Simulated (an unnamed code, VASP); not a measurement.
**SbAs in VASP and in the unnamed code**

```xyz
2
Lattice="0.0000 3.2750 3.2750 3.2750 0.0000 3.2750 3.2750 3.2750 0.0000" Properties=species:S:1:pos:R:3 pbc="T T T"
As    0.0000    0.0000    0.0000
Sb    1.6375    1.6375    1.6375
```

Alike in both runs: task electric field gradients; functional LDA; k mesh 9 × 9 × 9; occupations fermi-dirac, width 0.05 eV; no spin polarisation.

|  | VASP | unnamed code |
| --- | --- | --- |
| version | VASP 6.6.1 | unnamed code |
| potentials or method | VASP PAW LDA potentials, release 64 (As, Sb) | PAW with the unnamed code's default frozen-core files, scalar-relativistic |
| plane-wave cutoff (eV) | 400 | 420 |
| valence electrons in the cell | 10 | 30 |

The unnamed code gave:

| Quantity | Value |
| --- | --- |
| pressure (GPa) | -2.9 |

**Question.** Estimate VASP's values.

**Answer.** Pressure (GPa): -2.8.

LDA's correlation is that of Perdew and Zunger in VASP and of Perdew and Wang (1992) in the unnamed code. VASP's potentials hold 10 valence electrons a cell and the unnamed code's 30, so a difference there can come from the potentials and not from the codes.

Neither program's run includes spin-orbit coupling.
